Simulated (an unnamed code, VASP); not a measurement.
CaCd3F8 in VASP and in the unnamed code

```xyz
12
Lattice="3.8217 -5.4018 0.0000 3.8217 5.4018 0.0000 0.0000 0.0000 3.8173" Properties=species:S:1:pos:R:3 pbc="T T T"
Cd    0.0000    0.0000    0.0000
Cd    1.9108   -2.7009    1.9087
Cd    1.9108    2.7009    1.9087
F     3.8217    1.3573    1.9087
F     3.8217    4.0530    1.9087
F     5.7389   -1.3521    0.0000
F     5.7389    1.3521    0.0000
F     1.9044   -1.3521    0.0000
F     1.9044    1.3521    0.0000
F     3.8217   -4.0530    1.9087
F     3.8217   -1.3573    1.9087
Ca    3.8217    0.0000    0.0000
```

Alike in both runs: task single point; functional r2SCAN; k mesh 4 × 4 × 6; no spin polarisation.

|  | VASP | unnamed code |
| --- | --- | --- |
| version | VASP 6.6.1 | unnamed code |
| potentials or method | VASP PAW PBE potentials, release 64 (Cd, F, Ca_sv) | plane waves, PAW |
| plane-wave cutoff (eV) | 520 | 500 |
| occupations | gaussian, width 0.01 eV | fixed |
| valence electrons in the cell | 102 | 126 |

```tsv
	VASP	unnamed code	unnamed code less VASP
gap on the k mesh at the Fermi level (eV)	4.31	4.35	+0.040
pressure (GPa)	0.9	0.0	-0.88
rms of the force components (eV/Å)	0.006	0.000	-0.0055
```

VASP's potentials were made for PBE, not for r2SCAN. VASP's potentials hold 102 valence electrons a cell and the unnamed code's 126, so a difference there can come from the potentials and not from the codes.

Cost of the runs:

|  | VASP | unnamed code |
| --- | --- | --- |
| wall time | not given | 8.7 s |
| run on | 1 core | 2 threads |
| processor | Intel Xeon 8259CL | AMD EPYC 7R13 (Zen 3) |
| GPUs | none | 1 NVIDIA H100 GPU |
| launch command | `mpirun -np 1 vasp_std > vasp.out` | not recorded |

Each time is that of a single run on a shared host, so it is rough. A run may also have computed things that aren't shown. The unnamed code was a development build. These times show the scale of the cost.
